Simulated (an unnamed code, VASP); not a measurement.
## Two plane-wave programs on H7C3ClO

```
CELL_PARAMETERS angstrom
15.18937 0.00000 0.00000
0.00000 15.68937 0.00000
0.00000 0.00000 16.18937
ATOMIC_POSITIONS crystal
O 0.56760 0.62494 0.55324
C 0.55636 0.55377 0.49950
C 0.47579 0.49978 0.52151
C 0.46966 0.42117 0.46714
Cl 0.37333 0.35865 0.49062
H 0.51652 0.66165 0.54751
H 0.61684 0.51587 0.50611
H 0.55259 0.57449 0.43430
H 0.41551 0.53810 0.51419
H 0.47984 0.48093 0.58676
H 0.46482 0.43774 0.40149
H 0.52631 0.37880 0.47592
```

Alike in both runs: functional PBE; dispersion D3(BJ); k mesh 1 × 1 × 1; occupations gaussian, width 0.005 eV; no spin polarisation.

The unnamed code relaxed the structure, and its values are those at the end. VASP's run is a single point on that final structure, the one shown.

|  | VASP | unnamed code |
| --- | --- | --- |
| version | VASP 6.6.1 | unnamed code |
| potentials or method | VASP PAW PBE potentials, release 64 (O, C, Cl, H) | scalar-relativistic, plane waves, PAW |
| plane-wave cutoff (eV) | 520 | 420 |
| valence electrons in the cell | 32 | 32 |

|  | VASP | unnamed code | unnamed code less VASP |
| --- | --- | --- | --- |
| rms of the force components (eV/Å) | 0.043 | 0.007 | -0.0354 |

Cost of the runs:

- unnamed code: 8.4 s of wall time on 1 NVIDIA H100 GPU, with 2 threads of an AMD EPYC 7R13 (Zen 3).

Each time is that of a single run on a shared host, so it is rough. The unnamed code's time covers its whole relaxation, of 5 steps. The unnamed code was a development build.
